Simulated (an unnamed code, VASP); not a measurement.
## BAs in VASP and in the unnamed code

```
B As
1.0
     0.00000    6.72333    0.00000
    -5.82258   -3.36167    0.00000
     0.00000    0.00000   23.40000
B As
4 4
Direct
  0.41667 0.33333 0.68586
  0.41649 0.83330 0.68578
  0.91668 0.33340 0.68572
  0.91660 0.83330 0.68582
  0.58328 0.16689 0.68461
  0.58335 0.66675 0.68390
  0.08290 0.16637 0.68477
  0.08355 0.66665 0.68717
```

Alike in both runs: task single point; functional PBE; dispersion D4; k mesh 6 × 6 × 1; occupations gaussian, width 0.04 eV; no spin polarisation.

```csv
,VASP,unnamed code
version,VASP 6.6.1,unnamed code
potentials or method,"VASP PAW PBE potentials, release 64 (B, As)","scalar-relativistic, plane waves, PAW"
plane-wave cutoff (eV),420,420
valence electrons in the cell,32,72
```

|  | VASP | unnamed code | unnamed code less VASP |
| --- | --- | --- | --- |
| gap on the k mesh at the Fermi level (eV) | 0.74 | 0.75 | +0.010 |
| least direct gap on the mesh (eV) | 0.74 | 0.75 | +0.010 |
| rms of the force components (eV/Å) | 0.029 | 0.029 | +0.0002 |

Atom by atom the forces differ by 0.001 eV/Å (rms over components). VASP's potentials hold 32 valence electrons a cell and the unnamed code's 72, so a difference there can come from the potentials and not from the codes. The unnamed code's warnings: xc potential rough in thin density.

How long it took:

- unnamed code: 33 s of wall time on 2 threads of an AMD EPYC 7R13 (Zen 3), started by `dft run input.yaml --threads 2 --pin off --max-ram 32768MiB --backend cpu --events-out ev --progress --plain --runs-dir out`.

Each run was timed once on a shared host, so it is rough. A time includes anything else that the run computed. The unnamed code was a development build.
